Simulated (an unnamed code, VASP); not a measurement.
# One calculation of MnSb, two programs

INCAR

```
SYSTEM = MnSb
PREC     = Accurate       ! precision mode
ENCUT    = 600            ! plane-wave cutoff, eV
EDIFF    = 1E-7           ! SCF threshold, eV
ISMEAR   = -1             ! smearing method
SIGMA    = 0.03           ! smearing width, eV
LREAL    = .False.        ! projectors in reciprocal space
LASPH    = .True.         ! aspherical terms in the spheres
NELM     = 150            ! most SCF steps
ALGO     = Normal         ! electronic algorithm
ISIF     = 3              ! what is computed and relaxed
LWAVE    = .False.        ! write WAVECAR
LCHARG   = .False.        ! write CHGCAR
ISPIN    = 2              ! spin polarisation
MAGMOM   = 4 0            ! initial moments
LORBIT   = 11             ! projections on sites
LMAXMIX  = 4              ! l up to which the mixer works
GGA      = PE             ! functional
IBRION   = 2              ! ionic algorithm
NSW      = 100            ! ionic steps
EDIFFG   = -0.005         ! ionic threshold
```

KPOINTS

```
regular mesh
0
Gamma
  11 11 11
  0 0 0
```

File POSCAR:

```
MnSb
1.0
    0.0000000000      2.6522269105      2.6522269105
    2.6522269105      0.0000000000      2.6522269105
    2.6522269105      2.6522269105      0.0000000000
Mn Sb
1 1
Direct
    0.0000000000      0.0000000000      0.0000000000
    0.5000000000      0.5000000000      0.5000000000
```

Input for the unnamed code:

```yaml
crystal:
  lattice:
    - [0.0, 2.6522269105, 2.6522269105]
    - [2.6522269105, 0.0, 2.6522269105]
    - [2.6522269105, 2.6522269105, 0.0]
  atoms:
    - { symbol: Mn, position: [0.0, 0.0, 0.0], spin: 4.0 }
    - { symbol: Sb, position: [0.5, 0.5, 0.5] }
magnetization:
  spin_polarized: true
kpoints:
  mp_grid: { grid: [11, 11, 11] }
scf:
  occupations: { method: fermi_dirac, width: 0.03 }
hamiltonian:
  xc: pbe
  pseudopotentials: { kind: paw }
output:
  forces: true
  stress: true
relax:
  f_tol: 0.005
  max_steps: 80
  cell: {}
```

Alike in both runs: task relaxation of cell and atoms; functional PBE; k mesh 11 × 11 × 11; occupations fermi-dirac, width 0.03 eV; collinear spin.

```csv
,VASP,unnamed code
version,VASP 6.6.1,unnamed code
potentials or method,"VASP PAW PBE potentials, release 64 (Mn_pv, Sb)","PAW with the unnamed code's default frozen-core files, scalar-relativistic"
plane-wave cutoff (eV),600,420
valence electrons in the cell,18,30
```

|  | VASP | unnamed code | unnamed code less VASP |
| --- | --- | --- | --- |
| net moment per atom (μB) | 1.89 | 1.89 | +0.002 |
| size of the moment on the site where the two differ most (μB) | 3.72 | 3.76 | +0.039 |
| relaxed volume (Å³/atom) | 21.61 | 21.62 | +0.007 |
| relaxed length of the cell vector where the two differ most in proportion (Å) | 3.939 | 3.940 | +0.0004 |

Site moments also hang on the region over which each program counts them. VASP's potentials hold 18 valence electrons a cell and the unnamed code's 30, so a difference there can come from the potentials and not from the codes.

Spin-orbit coupling is off throughout. Noted on VASP's run: the volume moved by over 15 %.

Cost of the runs:

|  | unnamed code | VASP |
| --- | --- | --- |
| wall time | 24 s | not given |
| run on | 1 thread | 1 core |
| processor | Arm Neoverse V2 | AMD EPYC 9R45 (Zen 5) |
| launch command | `dft run input.yaml --threads 1 --pin off --max-ram 3072MiB --backend cpu --events-out ev --progress --plain --runs-dir out` | `mpirun -np 1 vasp_std > vasp.out` |

Each time is that of a single run on a host shared with other jobs, which can slow it. The unnamed code's time covers its whole relaxation, of 5 steps. The unnamed code was a development build. These times show the scale of the cost.
